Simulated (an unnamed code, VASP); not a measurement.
Two plane-wave programs on CO2

Contents of INCAR:

```
SYSTEM = CO2
ALGO     = Normal         ! electronic algorithm
EDIFF    = 1E-7           ! SCF threshold, eV
ENCUT    = 520            ! plane-wave cutoff, eV
GGA      = PE             ! functional
ISIF     = 2              ! what is computed and relaxed
ISMEAR   = 0              ! smearing method
LASPH    = .True.         ! aspherical terms in the spheres
LCHARG   = .True.         ! write CHGCAR
LELF     = .True.         ! ELF
LREAL    = .False.        ! projectors in reciprocal space
LVHAR    = .True.       
LWAVE    = .False.        ! write WAVECAR
NBANDS   = 44             ! bands
NELM     = 60             ! most SCF steps
PREC     = Accurate       ! precision mode
SIGMA    = 0.05           ! smearing width, eV
```

KPOINTS

```
k-points
0
Gamma
  4 4 4
  0 0 0
```

Contents of POSCAR:

```
CO2
1.0
    6.1557170221      0.0000000000      0.0000000000
    0.0000000000      6.1557170221      0.0000000000
    0.0000000000      0.0000000000      6.6173957988
C O
4 8
Direct
    0.0000000000      0.0000000000      0.0000000000
    0.5000000000      0.0000000000      0.5000000000
    0.5000000000      0.5000000000      0.0000000000
    0.0000000000      0.5000000000      0.5000000000
    0.1114834447      0.1114834447      0.1114834447
    0.3885165553      0.8885165553      0.6114834447
    0.6114834447      0.3885165553      0.8885165553
    0.8885165553      0.6114834447      0.3885165553
    0.8885165553      0.8885165553      0.8885165553
    0.6114834447      0.1114834447      0.3885165553
    0.3885165553      0.6114834447      0.1114834447
    0.1114834447      0.3885165553      0.6114834447
```

Input for the unnamed code:

```yaml
crystal:
  lattice:
    - [6.1557170221, 0.0, 0.0]
    - [0.0, 6.1557170221, 0.0]
    - [0.0, 0.0, 6.6173957988]
  atoms:
    - { symbol: C, position: [0.0, 0.0, 0.0] }
    - { symbol: C, position: [0.5, 0.0, 0.5] }
    - { symbol: C, position: [0.5, 0.5, 0.0] }
    - { symbol: C, position: [0.0, 0.5, 0.5] }
    - { symbol: O, position: [0.1114834447, 0.1114834447, 0.1114834447] }
    - { symbol: O, position: [0.3885165553, 0.8885165553, 0.6114834447] }
    - { symbol: O, position: [0.6114834447, 0.3885165553, 0.8885165553] }
    - { symbol: O, position: [0.8885165553, 0.6114834447, 0.3885165553] }
    - { symbol: O, position: [0.8885165553, 0.8885165553, 0.8885165553] }
    - { symbol: O, position: [0.6114834447, 0.1114834447, 0.3885165553] }
    - { symbol: O, position: [0.3885165553, 0.6114834447, 0.1114834447] }
    - { symbol: O, position: [0.1114834447, 0.3885165553, 0.6114834447] }
basis:
  ecutwfc: 520.0
kpoints:
  mp_grid: { grid: [4, 4, 4] }
hamiltonian:
  xc: pbe
scf:
  occupations: { method: gaussian, width: 0.05 }
output:
  forces: true
  stress: true
  eigenvalues: true
```

Alike in both runs: task single point; functional PBE; k mesh 4 × 4 × 4; occupations gaussian, width 0.05 eV; no spin polarisation.

```csv
,VASP,unnamed code
version,VASP 6.6.1,unnamed code
potentials or method,"VASP PAW PBE potentials, release 64 (C, O)","scalar-relativistic, plane waves, PAW"
plane-wave cutoff (eV),520,520
valence electrons in the cell,64,64
```

```tsv
	VASP	unnamed code	unnamed code less VASP
gap on the k mesh at the Fermi level (eV)	6.19	6.21	+0.019
least direct gap on the mesh (eV)	6.19	6.21	+0.019
pressure (GPa)	-8.2	-8.9	-0.77
traceless stress, the component that is largest in VASP (GPa)	-0.87	-0.96	-0.088
rms of the force components (eV/Å)	1.781	1.995	+0.2144
```

Atom by atom the forces differ by 0.214 eV/Å (rms over components).

Noted on VASP's run: the standard files for N, O and F lose accuracy on very short bonds.

How long it took:

|  | unnamed code | VASP |
| --- | --- | --- |
| wall time | 5.3 s | not given |
| run on | 2 threads | 1 core |
| processor | Intel Xeon 6975P-C (Granite Rapids) | Intel Xeon 6975P-C (Granite Rapids) |
| launch command | `dft run input.yaml --threads 2 --pin off --max-ram 4096MiB --backend cpu --events-out ev --progress --plain --runs-dir out` | `mpirun -np 1 vasp_std > vasp.out` |

Each run was timed once on a host shared with other jobs, which can slow it. A time includes anything else that the run computed. The unnamed code was a development build. These times show the scale of the cost.
